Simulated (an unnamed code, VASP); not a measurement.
Two plane-wave programs on AlCu3

Contents of INCAR:

```
SYSTEM = AlCu3
  ALGO = Fast
  EDIFF = 1E-6
  ENCUT = 520
  GGA = CA
  ISIF = 2
  ISMEAR = 0
  LASPH = .True.
  LCHARG = .False.
  LREAL = .False.
  LWAVE = .False.
  NBANDS = 26
  NELM = 80
  PREC = Accurate
  SIGMA = 0.15
```

Contents of KPOINTS:

```
k-points
0
Gamma
  14 14 14
  0 0 0
```

POSCAR

```
AlCu3
1.0
   -0.3218507540      2.5794481104      2.5794481104
    2.5794481104     -0.3218507540      2.5794481104
    2.5794481104      2.5794481104     -0.3218507540
Al Cu
1 3
Direct
    0.0000000000      0.0000000000      0.0000000000
    0.5000000000      0.5000000000      0.5000000000
    0.2500000000      0.2500000000      0.2500000000
    0.7500000000      0.7500000000      0.7500000000
```

Input for the unnamed code:

```yaml
crystal:
  lattice:
    - [-0.321850754, 2.5794481104, 2.5794481104]
    - [2.5794481104, -0.321850754, 2.5794481104]
    - [2.5794481104, 2.5794481104, -0.321850754]
  atoms:
    - { symbol: Al, position: [0.0, 0.0, 0.0] }
    - { symbol: Cu, position: [0.5, 0.5, 0.5] }
    - { symbol: Cu, position: [0.25, 0.25, 0.25] }
    - { symbol: Cu, position: [0.75, 0.75, 0.75] }
basis:
  ecutwfc: 520.0
kpoints:
  mp_grid: { grid: [14, 14, 14] }
hamiltonian:
  xc: lda
  pseudopotentials: { kind: paw, paw: { folder: soft_1 } }
scf:
  occupations: { method: gaussian, width: 0.15 }
output:
  forces: true
  stress: true
  eigenvalues: true
```

Alike in both runs: task single point; functional LDA; k mesh 14 × 14 × 14; occupations gaussian, width 0.15 eV; no spin polarisation.

```csv
,VASP,unnamed code
version,VASP 6.6.1,unnamed code
potentials or method,"VASP PAW LDA potentials, release 64 (Al, Cu)","scalar-relativistic, plane waves, PAW"
plane-wave cutoff (eV),520,520
valence electrons in the cell,36,60
```

|  | VASP | unnamed code | unnamed code less VASP |
| --- | --- | --- | --- |
| gap on the k mesh at the Fermi level (eV) | none | none | - |
| rms of the force components (eV/Å) | 0.114 | 0.126 | +0.0114 |

The unnamed code warns that its potentials were made for another functional, while VASP's fit it. LDA's correlation is that of Perdew and Zunger in VASP and of Perdew and Wang (1992) in the unnamed code. Atom by atom the forces differ by 0.011 eV/Å (rms over components). A gap of «none» marks a metal or a gap that the smearing closes. VASP's potentials hold 36 valence electrons a cell and the unnamed code's 60, so a difference there can come from the potentials and not from the codes.

How long it took:

|  | unnamed code | VASP |
| --- | --- | --- |
| wall time | 41 s | not given |
| run on | 2 threads | 1 core |
| processor | Arm Neoverse N1 | AMD EPYC 7R13 (Zen 3) |
| launch command | `dft run input.yaml --threads 2 --pin off --max-ram 4096MiB --backend cpu --events-out ev --progress --plain --runs-dir out` | `mpirun -np 1 vasp_std > vasp.out` |

Each time is that of a single run on a shared host, so it is rough. A time includes anything else that the run computed. The unnamed code was a development build. These times show the scale of the cost.
